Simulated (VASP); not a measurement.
# Si (a cell with a defect) in VASP: a series of runs, part 2 of 3

VASP 6.6.1. Earlier steps stand in the parts before.

### 4 Single point, PBE+D3(BJ)

INCAR reads:

```
ALGO = Normal ; EDIFF = 1E-6
ENCUT = 400 ; GGA = PE
GGA_COMPAT = False ; ISIF = 2
ISMEAR = 0 ; IVDW = 12
LASPH = True ; LCHARG = False
LREAL = False ; LWAVE = False
NBANDS = 48 ; NELM = 120
PREC = Accurate ; SIGMA = 0.02
```

KPOINTS reads:

```
k-points
0
Gamma
  2 2 2
```

POSCAR reads:

```
Si
1.0
    0.0000000000      5.4300000000      5.4300000000
    5.4300000000      0.0000000000      5.4300000000
    5.4300000000      5.4300000000      0.0000000000
Si
17
Direct
    0.0006115101     -0.0090965930      0.0060649171
    0.1159250460      0.1206300184      0.1465081031
   -0.0399474217      0.0145522099      0.5144581031
    0.1158330571      0.1206614180      0.6205415285
    0.0006260589      0.5060929098      0.0060205341
    0.1435008287      0.6200708103      0.1200074586
    0.0005477901      0.5061686004      0.4908319521
    0.1158708103      0.6465921731      0.6205555249
    0.4947064457     -0.0014173112      0.0117799263
    0.6287420810      0.1218015654      0.1265790976
    0.4946586556     -0.0013124309      0.4986428177
    0.5893657459      0.1380970534      0.6381631676
    0.5171807551      0.4955131676     -0.0045249540
    0.6287723757      0.6265302026      0.1265605893
    0.4946561694      0.5117246777      0.4986136280
    0.6286758748      0.6266154696      0.6217651934
    0.1983174954      0.2684405157      0.7683637201
```

Launch:

```
$ cat potpaw_PBE.64/Si/POTCAR > POTCAR
$ mpirun -np 1 vasp_std > vasp.out
```

Wall time 3.5 min (1 thread of Intel Xeon 8481C, shared host); peak memory 0.34 GiB.

Results (log left out):

```
Free energy                : -93.5251 eV
Pressure                   : 2.1 GPa
Largest force              : 0.292 eV/Å
Band gap on the k mesh     : zero (bands 34 and 35 overlap by 0.15 eV)
Dispersion energy per atom : -0.332 eV
```

Forces on the atoms (eV/Å):
```
Si   0.025 -0.026 -0.015
Si  -0.008 -0.073  0.008
Si  -0.051  0.053  0.052
Si   0.072  0.009  0.009
Si   0.015 -0.024 -0.025
Si   0.043 -0.043 -0.043
Si   0.024 -0.015 -0.026
Si  -0.009  0.008 -0.073
Si  -0.004 -0.030  0.005
Si   0.025 -0.024 -0.023
Si   0.029  0.003  0.003
Si  -0.079  0.077  0.078
Si   0.041 -0.042 -0.042
Si   0.024 -0.025 -0.025
Si  -0.004  0.005 -0.029
Si   0.025 -0.022 -0.024
Si  -0.168  0.169  0.169
```

Stress tensor (GPa, compression positive):
```
 2.12  0.23  0.23
 0.23  2.12 -0.22
 0.23 -0.22  2.12
```

Levels at points of the mesh, in eV from the Fermi level:
```
           k point  band 32  band 33  band 34  band 35  band 36  band 37
(0.00, 0.00, 0.00)    -0.79    -0.79    -0.44    -0.14    -0.14     0.09
(0.50, 0.00, 0.00)    -1.40    -1.40    -0.35     0.43     0.43     1.04
(0.00, 0.50, 0.00)    -1.44    -1.26    -0.26     0.31     0.74     0.82
(0.00, 0.00, 0.50)    -1.44    -1.26    -0.26     0.31     0.74     0.82
(0.50, 0.50, 0.50)    -1.44    -1.26    -0.26     0.31     0.74     0.82
(0.50, 0.50, 0.00)    -1.86    -0.94     0.01     0.57     1.08     1.17
(0.00, 0.50, 0.50)    -1.86    -0.94     0.01     0.57     1.08     1.17
(0.50, 0.00, 0.50)    -1.86    -0.94     0.01     0.57     1.08     1.17
```

Caveat: the k points lie up to 0.50 Å⁻¹ apart.

### 5 Single point, PBE+D3(BJ)

INCAR reads:

```
  PREC = Accurate
  ENCUT = 400
  EDIFF = 1E-6
  ISMEAR = 0
  SIGMA = 0.02
  LREAL = False
  LASPH = True
  NELM = 120
  ALGO = Normal
  ISIF = 2
  LWAVE = False
  LCHARG = True
  GGA = PE
  IVDW = 12
  LELF = True
  LVHAR = True
  NBANDS = 48
  GGA_COMPAT = False
```

KPOINTS reads:

```
regular mesh
0
Gamma
  2 2 2
```

POSCAR reads:

```
Si
1.0
    0.0000000000      5.4300000000      5.4300000000
    5.4300000000      0.0000000000      5.4300000000
    5.4300000000      5.4300000000      0.0000000000
Si
17
Direct
    0.0069868324     -0.0137848066      0.0032282689
    0.1215745856      0.1096403315      0.1590276243
   -0.0674377532      0.0225475138      0.5222386740
    0.1214337937      0.1097290055      0.6094383978
    0.0070396869      0.5034665746      0.0032115101
    0.1589843462      0.6137042357      0.1135418048
    0.0068347145      0.5035129834      0.4860531308
    0.1214711786      0.6593078269      0.6094065378
    0.4945217311     -0.0058423573      0.0171121547
    0.6358576427      0.1174215470      0.1234023941
    0.4943625230     -0.0055671271      0.4943037753
    0.5485631676      0.1504250460      0.6506388582
    0.5337148250      0.4887932781     -0.0113428177
    0.6359139963      0.6232755064      0.1233499079
    0.4944020258      0.5169392265      0.4942395948
    0.6356973297      0.6235091160      0.6172941989
    0.1144143646      0.2952405157      0.7950346225
```

Launch:

```
$ cat potpaw_PBE.64/Si/POTCAR > POTCAR
$ mpirun -np 1 vasp_std > vasp.out
```

It took 2 min on 1 thread of Intel Xeon (Emerald Rapids), shared host; peak memory 0.35 GiB.

Results (log left out):

```
Free energy                : -93.3338 eV
Pressure                   : 1.6 GPa
Largest force              : 0.040 eV/Å
Band gap on the k mesh     : 0.03 eV
Dispersion energy per atom : -0.332 eV
```

Forces on the atoms (eV/Å):
```
Si  -0.002  0.003  0.008
Si   0.010 -0.005 -0.010
Si   0.004 -0.002 -0.003
Si   0.006 -0.008 -0.009
Si  -0.008  0.003  0.002
Si  -0.005  0.006  0.005
Si  -0.003  0.009  0.004
Si   0.010 -0.008 -0.006
Si   0.012  0.000 -0.012
Si  -0.017  0.017  0.000
Si  -0.004 -0.011 -0.012
Si  -0.013  0.005  0.011
Si   0.023 -0.023 -0.023
Si   0.000  0.016  0.017
Si   0.012 -0.010  0.003
Si  -0.017  0.000  0.017
Si  -0.007  0.007  0.007
```

Stress tensor (GPa, compression positive):
```
 1.64  0.34  0.34
 0.34  1.64 -0.34
 0.34 -0.34  1.64
```

Levels at points of the mesh, in eV from the valence-band top:
| k point | band 31 | band 32 | band 33 | band 34 | band 35 | band 36 | band 37 | band 38 |
| --- | --- | --- | --- | --- | --- | --- | --- | --- |
| (0.00, 0.00, 0.00) | -1.14 | -0.64 | -0.64 | -0.42 | 0.03 | 0.03 | 0.34 | 0.34 |
| (0.50, 0.00, 0.00) | -1.34 | -1.23 | -1.23 | -0.13 | 0.47 | 0.47 | 1.27 | 1.27 |
| (0.00, 0.50, 0.00) | -1.33 | -1.29 | -0.80 | -0.15 | 0.29 | 0.74 | 1.00 | 1.15 |
| (0.00, 0.00, 0.50) | -1.33 | -1.29 | -0.80 | -0.15 | 0.29 | 0.73 | 1.00 | 1.15 |
| (0.50, 0.50, 0.50) | -1.33 | -1.29 | -0.80 | -0.15 | 0.29 | 0.74 | 1.00 | 1.15 |
| (0.50, 0.50, 0.00) | -1.83 | -1.66 | -0.61 | 0.00 | 0.50 | 1.42 | 1.55 | 1.65 |
| (0.00, 0.50, 0.50) | -1.83 | -1.66 | -0.61 | 0.00 | 0.50 | 1.42 | 1.55 | 1.65 |
| (0.50, 0.00, 0.50) | -1.83 | -1.66 | -0.61 | 0.00 | 0.50 | 1.42 | 1.55 | 1.65 |

Caveat: the k points lie up to 0.50 Å⁻¹ apart.

### 6 Single point, PBE+D3(BJ)

Edit INCAR of step 5 so:

```diff
@@ -11,7 +11,5 @@
   LWAVE = False
-  LCHARG = True
+  LCHARG = False
   GGA = PE
   IVDW = 12
-  LELF = True
-  LVHAR = True
   NBANDS = 48
```

KPOINTS is that of step 5.

POSCAR reads:

```
Si
1.0
    0.0000000000      5.4300000000      5.4300000000
    5.4300000000      0.0000000000      5.4300000000
    5.4300000000      5.4300000000      0.0000000000
Si
17
Direct
   -0.0128032228     -0.0082325046      0.0167435543
    0.1042838858      0.1067463168      0.1582864641
    0.0176202578      0.0203318600      0.5171219153
    0.1409047882      0.1434217311      0.6477559853
   -0.0094470534      0.5026431860      0.0010803867
    0.1185659300      0.6208066298      0.1264550645
   -0.0060037753      0.5131336096      0.4975052486
    0.1162397790      0.6590709024      0.6053813996
    0.4991079190     -0.0055405157     -0.0010454880
    0.6161969613      0.1230407919      0.1249363720
    0.5107241252     -0.0029570902      0.4961819521
    0.6569498158      0.1178398711      0.6056767035
    0.4900219153      0.4944267035     -0.0047677716
    0.6151458564      0.6187690608      0.1189261510
    0.5013970534      0.5022300184      0.4917510129
    0.6212075506      0.6240900552      0.6230327808
    0.2753469613      0.2805364641      0.7874160221
```

Potentials or basis: VASP PAW PBE potentials, release 64 (Si).

Launch:

```
$ cat potpaw_PBE.64/Si/POTCAR > POTCAR
$ mpirun -np 1 vasp_std > vasp.out
```

Wall time 1.7 min (1 thread of Intel Xeon 8481C, shared host); peak memory 0.35 GiB.

The run converged. Its results:

| Property | Result |
| --- | --- |
| Free energy | -93.3258 eV |
| Pressure | 1.7 GPa |
| Largest force | 0.085 eV/Å |
| Band gap on the k mesh | zero (bands 34 and 35 overlap by 0.15 eV) |
| Dispersion energy per atom | -0.332 eV |

Forces on the atoms (eV/Å):
```
Si  -0.022 -0.010 -0.016
Si   0.027  0.007 -0.021
Si   0.001  0.033  0.048
Si   0.021  0.021  0.028
Si  -0.044 -0.049 -0.004
Si  -0.011  0.010  0.014
Si  -0.010 -0.013  0.015
Si   0.017 -0.018 -0.015
Si  -0.039  0.022 -0.013
Si   0.012  0.012  0.003
Si   0.009  0.004  0.019
Si   0.012 -0.052 -0.060
Si   0.018  0.020  0.023
Si  -0.003 -0.011  0.019
Si  -0.004 -0.026  0.013
Si   0.011  0.000  0.015
Si   0.004  0.050 -0.068
```

Stress tensor (GPa, compression positive):
```
 1.70 -0.67 -0.49
-0.67  1.77 -0.52
-0.49 -0.52  1.50
```

Levels at points of the mesh, in eV from the Fermi level:
```tsv
k point	band 32	band 33	band 34	band 35	band 36	band 37
(0.00, 0.00, 0.00)	-0.80	-0.72	-0.58	-0.14	-0.06	0.16
(0.50, 0.00, 0.00)	-1.40	-1.03	-0.12	0.06	0.71	0.90
(0.00, 0.50, 0.00)	-1.40	-1.02	-0.12	0.03	0.72	0.90
(0.00, 0.00, 0.50)	-1.42	-1.06	-0.06	0.04	0.70	0.82
(0.50, 0.50, 0.50)	-1.37	-1.35	-0.29	0.28	0.45	1.08
(0.50, 0.50, 0.00)	-1.77	-0.85	0.00	0.38	1.22	1.38
(0.00, 0.50, 0.50)	-1.81	-0.89	0.01	0.41	1.22	1.32
(0.50, 0.00, 0.50)	-1.80	-0.90	0.01	0.39	1.22	1.33
```

Caveat: the k points lie up to 0.50 Å⁻¹ apart.

[end of part 2 of 3]
